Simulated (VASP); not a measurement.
Crystal: ZrOs.

```
CELL_PARAMETERS angstrom
3.26300 0.00000 0.00000
0.00000 3.26300 0.00000
0.00000 0.00000 3.26300
ATOMIC_POSITIONS crystal
Zr 0.50000 0.50000 0.50000
Os 0.00000 0.00000 0.00000
```

| Item | Value |
| --- | --- |
| Program | VASP 6.6.1 |
| Task | relaxation of volume and atoms at fixed shape |
| Functional | LDA |
| Potentials or basis | VASP PAW LDA potentials, release 64 (Zr_sv, Os) |
| Cutoff | 600 eV |
| k mesh | 7 × 7 × 7 |
| Occupations | fermi-dirac, width 0.05 eV |
| Spin | no spin polarisation |

At the start: pressure -6.5 GPa; volume 17.37 Å³/atom.

Problem. Where does the relaxation end?

Solution. Over 4 steps the energy falls by 10.2 meV/atom and the volume is 16.88 Å³/atom (-2.8 %); space group Pm-3m (No. 221, to 0.1 Å) before and after.

The path:
```tsv
step	energy change (eV)	largest force (eV/Å)	pressure (GPa)	volume (Å³)
1	0.0000	0.0000	-6.46	34.74
2	0.1256	0.0000	20.65	31.34
3	-0.0204	0.0000	-0.20	33.78
4	-0.0204	0.0000	-0.02	33.76
```

Final structure:
```yaml
crystal:
  lattice:
    - [3.23187, 0.00000, 0.00000]
    - [0.00000, 3.23187, 0.00000]
    - [0.00000, 0.00000, 3.23187]
  atoms:
    - { symbol: Zr, position: [0.50000, 0.50000, 0.50000] }
    - { symbol: Os, position: [0.00000, 0.00000, 0.00000] }
```

Timing: the LDA cell relaxation behind this (2 atoms in its input) needed 33 s of wall time on one MPI rank of Intel Xeon 8481C. The command was `mpirun -np 1 vasp_std > vasp.out`. The host was shared, so the time is rough.
